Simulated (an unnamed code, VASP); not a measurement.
**One calculation of Sn2Te3O, two programs**

The input INCAR:

```
  ALGO = Normal
  EDIFF = 1E-6
  ENCUT = 600
  GGA = PE
  GGA_COMPAT = False
  ISIF = 2
  ISMEAR = 0
  LASPH = True
  LCHARG = False
  LREAL = False
  LWAVE = False
  NBANDS = 35
  NELM = 120
  PREC = Accurate
  SIGMA = 0.1
```

Contents of KPOINTS:

```
k-points
0
Gamma
  3 3 3
```

POSCAR

```
Sn2Te3O
1.0
    3.0675672200      1.7710607600      5.2029042300
   -3.0675672200      1.7710607600      5.2029042300
    0.0000000000     -3.5421215200      5.2029042300
Sn Te O
2 3 1
Direct
    0.1246170000      0.1246170000      0.1246170000
    0.8753830000      0.8753830000      0.8753830000
    0.0000000000      0.5000000000      0.5000000000
    0.5000000000      0.0000000000      0.5000000000
    0.5000000000      0.5000000000      0.0000000000
    0.5000000000      0.5000000000      0.5000000000
```

Input for the unnamed code:

```yaml
crystal:
  lattice:
    - [3.06756722, 1.77106076, 5.20290423]
    - [-3.06756722, 1.77106076, 5.20290423]
    - [0.0, -3.54212152, 5.20290423]
  atoms:
    - { symbol: Sn, position: [0.124617, 0.124617, 0.124617] }
    - { symbol: Sn, position: [0.875383, 0.875383, 0.875383] }
    - { symbol: Te, position: [0.0, 0.5, 0.5] }
    - { symbol: Te, position: [0.5, 0.0, 0.5] }
    - { symbol: Te, position: [0.5, 0.5, 0.0] }
    - { symbol: O, position: [0.5, 0.5, 0.5] }
basis:
  ecutwfc: 420
kpoints:
  mp_grid: { grid: [3, 3, 3] }
hamiltonian:
  xc: pbe
scf:
  occupations: { method: gaussian, width: 0.1 }
  lower_state_search: "off"
output:
  forces: true
  stress: true
  eigenvalues: true
```

Change from the starting cell: species swapped into the Dy2Fe3Ni type (R-3m, No. 166).

Alike in both runs: task single point; functional PBE; k mesh 3 × 3 × 3; occupations gaussian, width 0.1 eV; no spin polarisation.

```csv
,VASP,unnamed code
version,VASP 6.6.1,unnamed code
potentials or method,"VASP PAW PBE potentials, release 64 (Sn_d, Te, O)","scalar-relativistic, plane waves, PAW"
plane-wave cutoff (eV),600,420
valence electrons in the cell,52,82
```

|  | VASP | unnamed code | unnamed code less VASP |
| --- | --- | --- | --- |
| gap on the k mesh at the Fermi level (eV) | none | none | - |
| pressure (GPa) | -2.2 | -2.1 | +0.06 |
| traceless stress, the component that is largest in VASP (GPa) | -6.49 | -6.51 | -0.019 |
| rms of the force components (eV/Å) | 0.028 | 0.028 | +0.0001 |

Atom by atom the forces differ by 0.000 eV/Å (rms over components). A gap of «none» marks a metal or a gap that the smearing closes. With one functional, cell and mesh, what is left measures potentials, basis and numerics. VASP's potentials hold 52 valence electrons a cell and the unnamed code's 82, so a difference there can come from the potentials and not from the codes.

The k mesh is coarse, so the values compare programs but aren't converged. Spin-orbit coupling is off throughout.

Run times:

|  | unnamed code | VASP |
| --- | --- | --- |
| wall time | 1.7 s | not given |
| run on | 1 thread | 1 core |
| processor | AMD EPYC 9R45 (Zen 5) | Intel Xeon 6975P-C (Granite Rapids) |
| launch command | `dft run input.yaml --threads 1 --pin off --max-ram 2560MiB --backend cpu --events-out ev --progress --plain --runs-dir out` | `mpirun -np 1 vasp_std > vasp.out` |

Each time is that of a single run on a shared host, so it is rough. A run may also have computed things that aren't shown. The unnamed code was a development build. These times show the scale of the cost.
